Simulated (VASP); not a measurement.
# Na3HfScSi2SO12 (Cc) in VASP: further runs, part 2 of 2

VASP 6.6.1. Earlier steps stand in the parts before.

## 3. Electric field gradients, r2SCAN

Input file POSCAR:

```
Na3HfScSi2SO12
1.0
    7.9216824669     -4.5659252550      0.0000000000
    7.9216824669      4.5659252550      0.0000000000
   -5.3289057593      0.0000000000      7.5722304948
Na Hf Sc Si S O
6 2 2 4 2 24
Direct
    0.7435780900      0.8716409500      0.7273518900
    0.0987131000      0.2399712100      0.7325542800
    0.8716409500      0.7435780900      0.2273518900
    0.2399712100      0.0987131000      0.2325542800
    0.9643370200      0.4988379300      0.4838853200
    0.4988379300      0.9643370200      0.9838853200
    0.1433902600      0.6635404900      0.9415357100
    0.6635404900      0.1433902600      0.4415357100
    0.8461092400      0.3580288300      0.0566645300
    0.3580288300      0.8461092400      0.5566645300
    0.7534138400      0.5492474200      0.7611990600
    0.0500912700      0.9601192500      0.7564854300
    0.9601192500      0.0500912700      0.2564854300
    0.5492474200      0.7534138400      0.2611990600
    0.4551600600      0.2530644300      0.7476848400
    0.2530644300      0.4551600600      0.2476848400
    0.7946811000      0.5236519400      0.9406946400
    0.0129649600      0.1328307000      0.9289277700
    0.6131374700      0.2836549800      0.9012557400
    0.1328307000      0.0129649600      0.4289277700
    0.5236519400      0.7946811000      0.4406946400
    0.2836549800      0.6131374700      0.4012557400
    0.2210499800      0.4738099600      0.0826324600
    0.9896109000      0.8678651600      0.0803979700
    0.3678702000      0.7190937800      0.0926633800
    0.8678651600      0.9896109000      0.5803979700
    0.4738099600      0.2210499800      0.5826324600
    0.7190937800      0.3678702000      0.5926633800
    0.0954261300      0.4367437700      0.2391623600
    0.9398427500      0.2262189100      0.2358581000
    0.7364520900      0.5917272200      0.2418921500
    0.2262189100      0.9398427500      0.7358581000
    0.4367437700      0.0954261300      0.7391623600
    0.5917272200      0.7364520900      0.7418921500
    0.9376634300      0.5526265200      0.7662928400
    0.0622063900      0.7774921900      0.7660253600
    0.2867448600      0.4073912300      0.7668361700
    0.7774921900      0.0622063900      0.2660253600
    0.5526265200      0.9376634300      0.2662928400
    0.4073912300      0.2867448600      0.2668361700
```

Input file INCAR.step1:

```
  ALGO = Normal
  EDIFF = 1E-4
  ENCUT = 520
  GGA = PE
  ISMEAR = -1
  LASPH = True
  LCHARG = False
  LREAL = Auto
  LUSENCCL = False
  LWAVE = True
  NBANDS = 154
  NELM = 60
  PREC = Accurate
  SIGMA = 0.02
```

Input file INCAR.step2:

```
  ALGO = Normal
  EDIFF = 1E-8
  ENCUT = 520
  ISIF = 2
  ISMEAR = -1
  ISTART = 1
  LASPH = True
  LCHARG = False
  LEFG = True
  LMIXTAU = True
  LREAL = Auto
  LUSENCCL = False
  LWAVE = False
  METAGGA = R2SCAN
  NBANDS = 154
  NELM = 60
  PREC = Accurate
  SIGMA = 0.02
```

Input file KPOINTS:

```
k-points
0
Gamma
  3 3 3
```

Potentials or basis: VASP PAW PBE potentials, release 64 (Na_pv, Hf_pv, Sc_sv, Si, S, O).

Launch:

```
$ cat potpaw_PBE.64/Na_pv/POTCAR potpaw_PBE.64/Hf_pv/POTCAR potpaw_PBE.64/Sc_sv/POTCAR potpaw_PBE.64/Si/POTCAR potpaw_PBE.64/S/POTCAR potpaw_PBE.64/O/POTCAR > POTCAR
$ cp INCAR.step1 INCAR
$ mpirun -np 1 vasp_std > vasp.out
$ cp INCAR.step2 INCAR
$ mpirun -np 1 vasp_std > vasp.out
```

OUTCAR:

```text
EDIFF = 1E-8
   ENCUT = 520
   ISIF = 2
   ISMEAR = -1
   ISTART = 1
   LASPH = True
   LREAL = Auto
   METAGGA = R2SCAN
   NELM = 60
   PREC = Accurate

 ion  position               nearest neighbor table
   1  0.744  0.872  0.727-  34 2.36   7 3.24
   2  0.099  0.240  0.733-  12 2.93
   3  0.872  0.744  0.227-  31 2.36   8 3.24
   4  0.240  0.099  0.233-  13 2.93
   5  0.964  0.499  0.484-  31 2.36
   6  0.499  0.964  0.984-  34 2.36
   7  0.143  0.664  0.942-  24 1.97  25 1.98  36 2.00  35 2.10  37 2.25  23 2.31   1 3.24  12 3.45

   8  0.664  0.143  0.442-  26 1.97  28 1.98  38 2.00  39 2.10  40 2.25  27 2.31   3 3.24  13 3.45

   9  0.846  0.358  0.057-  17 2.02  18 2.05  31 2.10  30 2.12  19 2.12  29 2.27
[... 1833 lines left out ...]
---------------------------------------------------------------------

 Electric field gradients after diagonalization (V/A^2)
 (convention: |V_zz| > |V_xx| > |V_yy|)
----------------------------------------------------------------------
 ion       V_xx      V_yy      V_zz     asymmetry (V_yy - V_xx)/ V_zz
----------------------------------------------------------------------
   1      10.856     1.882   -12.738       0.705
   2      11.625     7.206   -18.831       0.235
   3      10.856     1.882   -12.738       0.705
   4      11.625     7.206   -18.831       0.235
   5      10.932     2.590   -13.522       0.617
   6      10.932     2.590   -13.522       0.617
[... 32 lines left out ...]
  39     -26.875   -22.767    49.642       0.083
  40     -81.111   -65.681   146.792       0.105
----------------------------------------------------------------------

           NMR quadrupolar parameters

 Cq : quadrupolar parameter    Cq=e*Q*V_zz/h
 eta: asymmetry parameters     (V_yy - V_xx)/ V_zz
 Q  : nuclear electric quadrupole moment in mb (millibarn)
----------------------------------------------------------------------
 ion       Cq(MHz)       eta       Q (mb)
----------------------------------------------------------------------
   1      -0.031       0.705       1.000
   2      -0.046       0.235       1.000
   3      -0.031       0.705       1.000
   4      -0.046       0.235       1.000
   5      -0.033       0.617       1.000
   6      -0.033       0.617       1.000
[... 32 lines left out ...]
  39       0.120       0.083       1.000
  40       0.355       0.105       1.000
----------------------------------------------------------------------
```

Wall time 5.5 min (1 × NVIDIA H100 80GB with 1 thread of Intel Xeon 8481C, shared host); peak memory 1.9 GiB.

What came out:

```yaml
Free_energy: -439.6471 eV
Pressure: -4.1 GPa
Largest_force: 0.787 eV/Å
Band_gap_on_the_k_mesh: 4.76 eV
Largest_electric_field_gradient_by_atom: Na -12.7, -18.8, -13.5 (each value once); Hf -262.1; Sc +72.3; Si +21.0, +22.5 (each value once); S -7.5; O +44.5, +44.8, +136.9, +147.1, +46.9, +43.4, +144.9, +52.0, +53.1, +49.6, +51.0, +146.8 (each value once) V/Å²
```

Forces on the atoms (eV/Å):
```
Na   0.023 -0.045 -0.109
Na   0.046 -0.035 -0.091
Na   0.023  0.045 -0.109
Na   0.046  0.035 -0.091
Na  -0.139  0.073 -0.008
Na  -0.139 -0.073 -0.008
Hf   0.066  0.218 -0.065
Hf   0.066 -0.218 -0.065
Sc   0.071  0.029  0.174
Sc   0.071 -0.029  0.174
Si   0.009  0.033  0.060
Si  -0.102 -0.028 -0.040
Si  -0.102  0.028 -0.040
Si   0.009 -0.033  0.060
S   -0.375  0.251 -0.236
S   -0.375 -0.251 -0.236
O    0.317  0.055 -0.201
O   -0.024 -0.327 -0.298
O   -0.082  0.293 -0.454
O   -0.024  0.327 -0.298
O    0.317 -0.055 -0.201
O   -0.082 -0.293 -0.454
O   -0.367 -0.016  0.520
O    0.118 -0.010  0.179
O   -0.031 -0.104  0.219
O    0.118  0.010  0.179
O   -0.367  0.016  0.520
O   -0.031  0.104  0.219
O    0.719 -0.300  0.106
O   -0.305 -0.277  0.112
O   -0.019  0.346  0.080
O   -0.305  0.277  0.112
O    0.719  0.300  0.106
O   -0.019 -0.346  0.080
O   -0.161  0.121  0.013
O    0.140  0.117  0.132
O    0.098 -0.743 -0.093
O    0.140 -0.117  0.132
O   -0.161 -0.121  0.013
O    0.098  0.743 -0.093
```

Levels at points of the mesh, in eV from the valence-band top:
```tsv
k point	band 126	band 127	band 128	band 129	band 130	band 131
(0.00, 0.00, 0.00)	-0.41	-0.32	0.00	4.76	5.15	5.27
```

Electric field gradients, principal values (V/Å²):
| atom | least | middle | greatest (by size) |
| --- | --- | --- | --- |
| 1 Na | 1.882 | 10.856 | -12.738 |
| 2 Na | 7.206 | 11.625 | -18.831 |
| 3 Na | 1.882 | 10.856 | -12.738 |
| 4 Na | 7.206 | 11.625 | -18.831 |
| 5 Na | 2.590 | 10.932 | -13.522 |
| 6 Na | 2.590 | 10.932 | -13.522 |
| 7 Hf | 83.823 | 178.314 | -262.137 |
| 8 Hf | 83.823 | 178.314 | -262.137 |
| 9 Sc | -25.002 | -47.311 | 72.313 |
| 10 Sc | -25.002 | -47.311 | 72.313 |
| 11 Si | -0.516 | -20.445 | 20.961 |
| 12 Si | -3.361 | -19.109 | 22.470 |
| 13 Si | -3.361 | -19.109 | 22.470 |
| 14 Si | -0.516 | -20.445 | 20.961 |
| 15 S | 2.028 | 5.515 | -7.543 |
| 16 S | 2.028 | 5.515 | -7.543 |
| 17 O | -17.010 | -27.501 | 44.511 |
| 18 O | -18.465 | -26.326 | 44.791 |
| 19 O | -62.106 | -74.798 | 136.904 |
| 20 O | -18.465 | -26.326 | 44.791 |
| 21 O | -17.010 | -27.501 | 44.511 |
| 22 O | -62.106 | -74.798 | 136.904 |
| 23 O | -67.254 | -79.884 | 147.138 |
| 24 O | -17.239 | -29.705 | 46.944 |
| 25 O | -14.834 | -28.580 | 43.413 |
| 26 O | -17.239 | -29.705 | 46.944 |
| 27 O | -67.254 | -79.884 | 147.138 |
| 28 O | -14.834 | -28.580 | 43.413 |
| 29 O | -67.982 | -76.945 | 144.927 |
| 30 O | -22.586 | -29.427 | 52.013 |
| 31 O | -13.254 | -39.838 | 53.092 |
| 32 O | -22.586 | -29.427 | 52.013 |
| 33 O | -67.982 | -76.945 | 144.927 |
| 34 O | -13.254 | -39.838 | 53.092 |
| 35 O | -22.767 | -26.875 | 49.642 |
| 36 O | -21.065 | -29.933 | 50.998 |
| 37 O | -65.681 | -81.111 | 146.792 |
| 38 O | -21.065 | -29.933 | 50.998 |
| 39 O | -22.767 | -26.875 | 49.642 |
| 40 O | -65.681 | -81.111 | 146.792 |

Caveat: the cell stands under tension; without QUAD_EFG the Cq values of the log hold for a quadrupole moment of 1 mb, not for the nuclei; the PAW data sets were made with another functional, which shifts forces and pressure a little; spin-orbit coupling is left out, which moves the levels of the heavy elements.
